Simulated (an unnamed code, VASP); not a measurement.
## One calculation of CsNaP2, two programs

```
Cs Na P
1.0
     0.00055    3.98639   -0.00089
    -0.00594   -0.00206    7.17547
     8.09982    0.00041   -0.00654
Cs Na P
2 2 4
Direct
  0.99992 0.50009 0.99997
  0.00012 0.49993 0.50000
  0.99999 0.99985 0.49999
  0.99999 0.00015 0.00001
  0.50028 0.14444 0.25045
  0.49995 0.14449 0.74989
  0.50001 0.85549 0.24993
  0.49975 0.85556 0.74976
```

Change from the starting cell: cell x2, atoms moved at random (sigma 0.15 Å) and cell strained at random (1.5 %), then relaxed without symmetry.

Alike in both runs: functional PBE; k mesh 6 × 4 × 4; occupations gaussian, width 0.2 eV; no spin polarisation.

The unnamed code relaxed the structure, and its values are those at the end. VASP's run is a single point on that final structure, the one shown.

|  | VASP | unnamed code |
| --- | --- | --- |
| version | VASP 6.6.1 | unnamed code |
| potentials or method | VASP PAW PBE potentials, release 64 (Cs_sv, Na_pv, P), cutoff 520 eV | scalar-relativistic, plane waves, PAW |
| valence electrons in the cell | 52 | 56 |

|  | VASP | unnamed code | unnamed code less VASP |
| --- | --- | --- | --- |
| gap on the k mesh at the Fermi level (eV) | none | none | - |
| pressure (GPa) | 0.0 | 0.0 | +0.03 |
| rms of the force components (eV/Å) | 0.024 | 0.002 | -0.0219 |

A gap of «none» marks a metal or a gap that the smearing closes. VASP's potentials hold 52 valence electrons a cell and the unnamed code's 56, so a difference there can come from the potentials and not from the codes.

Neither program's run includes spin-orbit coupling.

Time and hardware:

- unnamed code: 5.3 min of wall time on 1 thread of an Arm Neoverse V1, started by `dft run input.yaml --threads 1 --pin off --max-ram 2048MiB --backend cpu --events-out ev --progress --plain --runs-dir out`.

Each time is that of a single run on a shared host, so it is rough. The unnamed code's time covers its whole relaxation, of 6 steps. The unnamed code was a development build.
